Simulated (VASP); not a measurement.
# MnS (Fm-3m) in VASP: single point with LDA

Aim: the single point of MnS with LDA.

Program: VASP 6.6.1. These are calculated values, not measurements. Logs are shortened: lines on timing, memory, paths and dates and some standing lists are left out, and cuts for length are marked.

## (1) The cell of the first run

The structure is cubic, space group Fm-3m (No. 225). The conventional cell has a = 5.209 Å, b = 5.209 Å, c = 5.209 Å, α = 90.00°, β = 90.00°, γ = 90.00°. Mn (site symmetry m-3m) has 6 S at 2.60 Å within 3.4 Å. S (site symmetry m-3m) has 6 Mn at 2.60 Å within 3.4 Å.

## (2) Single point, LDA

File INCAR:

```
SYSTEM = MnS
  PREC = Accurate
  ENCUT = 520
  EDIFF = 1E-7
  ISMEAR = 1
  SIGMA = 0.1
  LREAL = .FALSE.
  LASPH = .TRUE.
  NELM = 60
  ALGO = Normal
  ISIF = 2
  LWAVE = .FALSE.
  LCHARG = .TRUE.
  LELF = .TRUE.
  LVHAR = .TRUE.
  NBANDS = 27
```

File KPOINTS:

```
Automatic mesh
0
G
  4 8 8
  0 0 0
```

File POSCAR:

```
MnS
1.0
    0.0000000000      5.2090000000      5.2090000000
    2.6045000000      0.0000000000      2.6045000000
    2.6045000000      2.6045000000      0.0000000000
Mn S
2 2
Direct
    0.0000000000      0.0000000000      0.0000000000
    0.5000000000      0.0000000000      0.0000000000
    0.2500000000      0.5000000000      0.5000000000
    0.7500000000      0.5000000000      0.5000000000
```

Potentials or basis: VASP PAW LDA potentials, release 64 (Mn_pv, S).

Run with:

```
> cat potpaw_LDA.64/Mn_pv/POTCAR potpaw_LDA.64/S/POTCAR > POTCAR
> mpirun -np 1 vasp_std > vasp.out
```

OUTCAR:

```text
SYSTEM = MnS
   PREC = Accurate
   ENCUT = 520
   EDIFF = 1E-7
   ISMEAR = 1
   LREAL = .FALSE.
   LASPH = .TRUE.
   NELM = 60
   ISIF = 2

 ion  position               nearest neighbor table
   1  0.000  0.000  0.000-   4 2.60   3 2.60   4 2.60   3 2.60   4 2.60   3 2.60
   2  0.500  0.000  0.000-   3 2.60   3 2.60   4 2.60   3 2.60   4 2.60   4 2.60
   3  0.250  0.500  0.500-   1 2.60   1 2.60   2 2.60   1 2.60   2 2.60   2 2.60
   4  0.750  0.500  0.500-   2 2.60   1 2.60   2 2.60   1 2.60   2 2.60   1 2.60

  LATTYP: Found a trigonal (rhomboedric) cell.
 ALAT       =     6.3796960351
 COS(alpha) =     0.8333333333

  Lattice vectors:

 A1 = (   2.6045000000,  -2.6045000000,  -5.2090000000)
 A2 = (   5.2090000000,  -2.6045000000,  -2.6045000000)
 A3 = (   2.6045000000,  -5.2090000000,  -2.6045000000)

Analysis of symmetry for initial positions (statically):
=====================================================================
 Subroutine PRICEL returns following result:

  LATTYP: Found a face centered cubic cell.
 ALAT       =     5.2090000000

  Lattice vectors:

 A1 = (   0.0000000000,   2.6045000000,   2.6045000000)
 A2 = (   2.6045000000,   0.0000000000,   2.6045000000)
 A3 = (   2.6045000000,   2.6045000000,   0.0000000000)

   2 primitive cells build up your supercell.

 Routine SETGRP: Setting up the symmetry group for a
 trigonal (rhombohedral) supercell.

 Subroutine GETGRP returns: Found 12 space group operations
 (whereof 12 operations were pure point group operations)
 out of a pool of 12 trial point group operations.

The static configuration has the point symmetry D_3d.

Analysis of symmetry for dynamics (positions and initial velocities):
=====================================================================
 Subroutine PRICEL returns following result:

  LATTYP: Found a face centered cubic cell.
 ALAT       =     5.2090000000

  Lattice vectors:

 A1 = (   0.0000000000,   2.6045000000,   2.6045000000)
 A2 = (   2.6045000000,   0.0000000000,   2.6045000000)
 A3 = (   2.6045000000,   2.6045000000,   0.0000000000)

   2 primitive cells build up your supercell.

 Routine SETGRP: Setting up the symmetry group for a
 trigonal (rhombohedral) supercell.

 Subroutine GETGRP returns: Found 12 space group operations
 (whereof 12 operations were pure point group operations)
 out of a pool of 12 trial point group operations.

The dynamic configuration has the point symmetry D_3d.

 Subroutine INISYM returns: Found 12 space group operations
 (whereof 12 operations are pure point group operations),
 and found     2 'primitive' translations

----------------------------------------------------------------------------------------

                                     Primitive cell

  volume of cell :      35.3348

  direct lattice vectors                    reciprocal lattice vectors
     0.000000000  2.604500000  2.604500000    -0.191975427  0.191975427  0.191975427
     2.604500000  0.000000000  2.604500000     0.191975427 -0.191975427  0.191975427
     2.604500000  2.604500000  0.000000000     0.191975427  0.191975427 -0.191975427

  length of vectors
     3.683319223  3.683319223  3.683319223     0.332511194  0.332511194  0.332511194

  position of ions in fractional coordinates (direct lattice)
     0.000000000  0.000000000  0.000000000
     0.500000000  0.500000000  0.500000000

  ion indices of the primitive-cell ions
   primitive index   ion index
                 1           1
                 2           3

----------------------------------------------------------------------------------------

 KPOINTS: Automatic mesh

Automatic generation of k-mesh.
 Grid dimensions read from file:
 generate k-points for:    4    8    8

 Generating k-lattice:

  Cartesian coordinates                     Fractional coordinates (reciprocal lattice)
    -0.023996928  0.023996928  0.023996928     0.250000000  0.000000000  0.000000000
     0.023996928 -0.023996928  0.023996928     0.000000000  0.125000000  0.000000000
     0.023996928  0.023996928 -0.023996928     0.000000000  0.000000000  0.125000000

  Length of vectors
     0.041563899  0.041563899  0.041563899

  Shift w.r.t. Gamma in fractional coordinates (k-lattice)
     0.000000000  0.000000000  0.000000000

 -----------------------------------------------------------------------------
|                                                                             |
|           W    W    AA    RRRRR   N    N  II  N    N   GGGG   !!!           |
|           W    W   A  A   R    R  NN   N  II  NN   N  G    G  !!!           |
|           W    W  A    A  R    R  N N  N  II  N N  N  G       !!!           |
|           W WW W  AAAAAA  RRRRR   N  N N  II  N  N N  G  GGG   !            |
|           WW  WW  A    A  R   R   N   NN  II  N   NN  G    G                |
|           W    W  A    A  R    R  N    N  II  N    N   GGGG   !!!           |
|                                                                             |
|     Your reciprocal lattice and k-lattice belong to different lattice       |
|     classes:                                                                |
|                                                                             |
|        The reciprocal lattice is rhombohedral (trigonal),                   |
|        whereas your k-lattice is body-centered cubic.                       |
|                                                                             |
|     Results are often still useful ...                                      |
|                                                                             |
 -----------------------------------------------------------------------------

 Subroutine IBZKPT returns following result:
 ===========================================

 Found     35 irreducible k-points:

 Following reciprocal coordinates:
            Coordinates               Weight
  0.000000  0.000000  0.000000      1.000000
  0.250000  0.000000  0.000000      2.000000
  0.500000  0.000000  0.000000      1.000000
  0.000000  0.125000  0.000000      6.000000
  0.250000  0.125000  0.000000      6.000000
  0.500000  0.125000  0.000000      6.000000
[... 16 lines left out ...]
  0.250000  0.375000  0.125000     12.000000
  0.500000  0.375000  0.125000     12.000000
 [... further k-points ...]
   k-points           NKPTS =     35   k-points in BZ     NKDIM =     35   number of bands    NBANDS=     27
   number of dos      NEDOS =    301   number of ions     NIONS =      4
   total plane-waves  NPLWV =  43904
   dimension x,y,z NGX =    56 NGY =   28 NGZ =   28
   dimension x,y,z NGXF=   112 NGYF=   56 NGZF=   56
   ions per type =               2   2
   NGX,Y,Z   is equivalent  to a cutoff of  12.64, 12.64, 12.64 a.u.
   NGXF,Y,Z  is equivalent  to a cutoff of  25.28, 25.28, 25.28 a.u.
 SYSTEM =  MnS
   PREC   = accura    normal or accurate (medium, high low for compatibility)
   ISTART =      0    job   : 0-new  1-cont  2-samecut
   ICHARG =      2    charge: 1-file 2-atom 10-const
   ISPIN  =      1    spin polarized calculation?
   LNONCOLLINEAR =      F non collinear calculations
   LSORBIT =      F    spin-orbit coupling
   LASPH  =      T    aspherical Exc in radial PAW
   ENCUT  =  520.0 eV  38.22 Ry    6.18 a.u.  13.70  6.85  6.85*2*pi/ulx,y,z
   NELM   =     60;   NELMIN=  2; NELMDL= -5     # of ELM steps
   EDIFF  = 0.1E-06   stopping-criterion for ELM
   LREAL  =      F    real-space projection
   EDIFFG = 0.1E-05   stopping-criterion for IOM
   NSW    =      0    number of steps for IOM
   IBRION =     -1    ionic relax: 0-MD 1-quasi-New 2-CG
   NFREE  =      0    steps in history (QN), initial steepest desc. (CG)
   ISIF   =      2    stress and relaxation
   ISYM   =      2    0-nonsym 1-usesym 2-fastsym
   POTIM  = 0.5000    time-step for ionic-motion
   TEBEG  =    0.0;   TEEND  =   0.0 temperature during run
   PSTRESS=    0.0 pullay stress
   NELECT =      38.0000    total number of electrons
   NUPDOWN=      -1.0000    fix difference up-down
   EMIN   =  10.00;   EMAX   =-10.00  energy-range for DOS
   EFERMI =   0.00;   METHOD = LEGACY
   ISMEAR =     1;   SIGMA  =   0.10  broadening in eV -4-tet -1-fermi 0-gaus
   EFERMI_NEDOS =   21; number of points for ismear=-14 and -15
   IALGO  =     38    algorithm
   IMIX   =      4    mixing-type and parameters
     AMIX     =   0.40;   BMIX     =  1.00
     AMIX_MAG =   1.60;   BMIX_MAG =  1.00
  volume/ion in A,a.u.               =      17.67       119.23
  Fermi-wavevector in a.u.,A,eV,Ry     =   1.331246  2.515690 24.112464  1.772216
  Thomas-Fermi vector in A             =   2.460272
   LORBIT       =      0    0 simple, 1 ext, 2 COOP (PROOUT), +10 PAW based schemes
   GGA     = CA    functional components
   LHFCALC =     F    Hartree Fock is set to
   AEXX    =    0.0000 exact exchange contribution
   IVDW    =     0    specifies the selected vdW correction
   LEPSILON=     F    determine dielectric tensor
   LRPA    =     F    only Hartree local field effects (RPA)
 non-spin polarized calculation
 Methfessel and Paxton  Order N= 1 SIGMA  =   0.10
  energy-cutoff  :      520.00
  volume of cell :       70.67
 maximum number of plane-waves:      1918
 NGX is ok and might be reduce to    56
   NGX = 27   NGY = 13   NGZ = 13

 number of electron      37.9999975 magnetization

 Free energy of the ion-electron system (eV)
  ---------------------------------------------------
  ext. energy  EPLUGINS =         0.00000000
  ---------------------------------------------------
  free energy    TOTEN  =       -26.58971953 eV

  energy without entropy =      -26.57374095  energy(sigma->0) =      -26.58439333

 E-fermi :   5.8209     XC(G=0): -11.0342

 val. band max:        5.8067719499   @ k =   0.0000  -0.3750   0.2500
 cond. band min:       5.8229633769   @ k =   0.2500   0.5000   0.1250
 fundamental gap:      0.0161914270
 Fermi energy:         5.8209133062

 k-point     1 :       0.0000    0.0000    0.0000
  band No.  band energies     occupation
      1     -41.5909      2.00000
      2     -41.5824      2.00000
      3     -41.5824      2.00000
      4     -41.5810      2.00000
      5     -41.5810      2.00000
      6     -41.5810      2.00000
[... 19 lines left out ...]
     26       9.3357      0.00000
     27      12.0826      0.00000
[... 661 lines left out ...]
 k-point    24 :       0.5000    0.3750    0.1250
  band No.  band energies     occupation
      1     -41.5881      2.00000
      2     -41.5867      2.00000
      3     -41.5867      2.00000
      4     -41.5836      2.00000
      5     -41.5835      2.00000
      6     -41.5823      2.00000
[... 19 lines left out ...]
     26      11.1673      0.00000
     27      12.1325      0.00000

 [... further k-points ...]
[... 5 lines left out ...]
  --------------------------------------------------------------------------------------
  -------------------------------------------------------------------------------------
  Total      -13.4779108    -13.4779108    -13.4779108      0.0006123     -0.0006123      0.0006123
  in kB     -305.5625214   -305.5625214   -305.5625214      0.0138816     -0.0138816      0.0138816
  external PRESSURE =    -305.5625214 kB  Pullay stress =       0.0000000 kB

 VOLUME and BASIS-vectors are now :
 -----------------------------------------------------------------------------
  energy-cutoff  :      520.00
  volume of cell :       70.67
      direct lattice vectors                 reciprocal lattice vectors
     0.000000000  5.209000000  5.209000000    -0.095987714  0.095987714  0.095987714
     2.604500000  0.000000000  2.604500000     0.191975427 -0.191975427  0.191975427
     2.604500000  2.604500000  0.000000000     0.191975427  0.191975427 -0.191975427

 POSITION                                       TOTAL-FORCE (eV/Angst)
 -----------------------------------------------------------------------------------
      0.00000      0.00000      0.00000         0.000000     -0.000000     -0.000000
      0.00000      2.60450      2.60450        -0.000000      0.000000      0.000000
      2.60450      2.60450      2.60450         0.000000     -0.000000     -0.000000
      2.60450      5.20900      5.20900         0.000000     -0.000000     -0.000000
 -----------------------------------------------------------------------------------
    total drift:                                0.000000      0.000000     -0.000000

  FREE ENERGIE OF THE ION-ELECTRON SYSTEM (eV)
  ---------------------------------------------------
  free  energy   TOTEN  =       -26.5897195285 eV

  energy  without entropy=      -26.5737409459  energy(sigma->0) =      -26.58439333
```

It took 58 s on 1 thread of Intel Xeon Platinum 8488C (Sapphire Rapids), shared host; peak memory 0.2 GiB.

What came out:

```
Free energy            : -26.5897 eV
Pressure               : -30.6 GPa
Band gap on the k mesh : zero (bands 19 and 20 overlap by 0.42 eV)
```

Levels at points of the mesh, in eV from the Fermi level:
```tsv
k point	band 15	band 16	band 17	band 18	band 19	band 20	band 21	band 22	band 23	band 24
(0.00, 0.00, 0.00)	-0.89	-0.89	-0.87	-0.87	-0.87	-0.16	-0.16	0.09	2.02	2.02
(0.50, 0.00, 0.00)	-0.54	-0.54	-0.54	-0.54	-0.35	-0.35	0.88	0.88	0.88	0.88
(0.00, 0.50, 0.00)	-1.66	-0.56	-0.16	-0.16	0.03	0.03	0.09	0.24	1.99	2.02
(0.50, 0.50, 0.00)	-0.72	-0.72	-0.11	-0.11	0.05	0.05	0.59	0.59	0.77	0.77
```

Caveat: the cell stands under tension; the run has no spin polarisation; semilocal functionals often make such compounds metallic where correlation or magnetic order opens a gap, which also shifts bond lengths. With open d or f shells a metallic result of LDA can be an artefact of self-interaction; +U or a hybrid may open a gap.
